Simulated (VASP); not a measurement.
**CoMo: single point with LDA**

CoMo:

```
Co Mo
1.0
     2.41541    0.00000    0.00000
    -1.20771    2.09181    0.00000
     0.00000    0.00000    3.74970
Co Mo
1 1
Direct
  0.66667 0.33333 0.50000
  0.33333 0.66667 0.00000
```

```yaml
Program: VASP 6.6.1
Task: single point
Functional: LDA
Potentials_or_basis: VASP PAW LDA potentials, release 64 (Co_sv, Mo_sv)
Cutoff: 690 eV
k_mesh: 14 × 14 × 8
Occupations: fermi-dirac, width 0.05 eV
Spin: no spin polarisation
```

The pressure is 138.4 GPa. The band gap on the k mesh is zero (an odd number of electrons rules out a gap without spin polarisation).

Stress tensor (GPa, compression positive):
```
136.36   0.00   0.00
  0.00 136.36   0.00
  0.00   0.00 142.49
```

Levels at points of the mesh, in eV from the Fermi level:
| k point | band 13 | band 14 | band 15 | band 16 | band 17 | band 18 |
| --- | --- | --- | --- | --- | --- | --- |
| (0.00, 0.00, 0.00) | -2.10 | -1.63 | -1.63 | -1.14 | -1.14 | 2.75 |
| (0.50, 0.00, 0.00) | -1.96 | -1.73 | -1.25 | 0.18 | 4.00 | 4.79 |
| (0.00, 0.00, 0.50) | -2.59 | -2.59 | -2.47 | -2.35 | 0.46 | 0.46 |
| (0.50, 0.00, 0.50) | -1.67 | -0.35 | 0.09 | 1.39 | 2.97 | 3.20 |

It took 80 s on 1 thread of Intel(R) Xeon(R) Platinum 8259CL CPU @ 2.50GHz (Skylake/Cascade Lake) (shared host), peak memory 0.19 GiB.

Caveat: the stress differs along the axes, from 136 to 142 GPa; the run has no spin polarisation. Spin polarisation is off, so any magnetic state and its effect on volume and gap are missing.
